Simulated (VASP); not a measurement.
Write the native input for VASP 6.6.1 that does the following.

```
Task                   : single point
Functional             : r2SCAN
Potentials or basis    : VASP PAW PBE potentials, release 64 (As, H)
Cutoff                 : 440 eV
k mesh                 : 1 × 1 × 1
Occupations            : gaussian, width 0.005 eV
Spin                   : no spin polarisation
Dipole correction      : no
Further INCAR settings : ALGO = Normal; EDIFF = 1e-06; NBANDS = 12
```

System: AsH3, in a box.

```
CELL_PARAMETERS angstrom
12.55720 0.00000 0.00000
0.00000 13.05720 0.00000
0.00000 0.00000 13.55720
ATOMIC_POSITIONS crystal
As 0.52626 0.50960 0.45784
H 0.52906 0.41284 0.52176
H 0.55112 0.57664 0.54772
H 0.40638 0.52143 0.47567
```

One way to write it, as run:

POSCAR

```
AsH3
1.0
   12.5572003111      0.0000000000      0.0000000000
    0.0000000000     13.0572003111      0.0000000000
    0.0000000000      0.0000000000     13.5572003111
As H
1 3
Direct
    0.5262628400      0.5096004700      0.4578352900
    0.5290580700      0.4128441100      0.5217632200
    0.5511202500      0.5766399000      0.5477206000
    0.4063777000      0.5214262000      0.4756737900
```

INCAR.step1

```
SYSTEM = AsH3
PREC = Accurate
ENCUT = 440
ISMEAR = 0
SIGMA = 0.005
LREAL = .FALSE.
LASPH = .TRUE.
NELM = 120
NBANDS = 12
GGA = PE
ALGO = Normal
EDIFF = 1E-5
LWAVE = .TRUE.
LCHARG = .FALSE.
GGA_COMPAT = .FALSE.
NELMDL = -8
```

INCAR.step2

```
SYSTEM = AsH3
PREC = Accurate
ENCUT = 440
EDIFF = 1E-6
ISMEAR = 0
SIGMA = 0.005
LREAL = .FALSE.
LASPH = .TRUE.
NELM = 120
ALGO = Normal
ISIF = 2
LWAVE = .FALSE.
LCHARG = .TRUE.
METAGGA = R2SCAN
LMIXTAU = .TRUE.
LELF = .TRUE.
LVHAR = .TRUE.
NBANDS = 12
ISTART = 1
GGA_COMPAT = .FALSE.
```

KPOINTS

```
regular mesh
0
G
  1 1 1
  0 0 0
```

Potentials or basis: VASP PAW PBE potentials, release 64 (As, H).

Command:

```sh
$ cat potpaw_PBE.64/As/POTCAR potpaw_PBE.64/H/POTCAR > POTCAR
$ cp INCAR.step1 INCAR
$ mpirun -np 1 vasp_gam > vasp.out
$ cp INCAR.step2 INCAR
$ mpirun -np 1 vasp_gam > vasp.out
```

Results of the run:

* Largest force: 0.408 eV/Å
* Gap between the frontier levels: 6.81 eV

Caveat: the PAW data sets were made with another functional, which shifts forces and pressure a little.

Run time: 4 min on 1 thread of AMD EPYC 9R45 (Zen 5), on a shared host, peak memory 1.5 GiB.
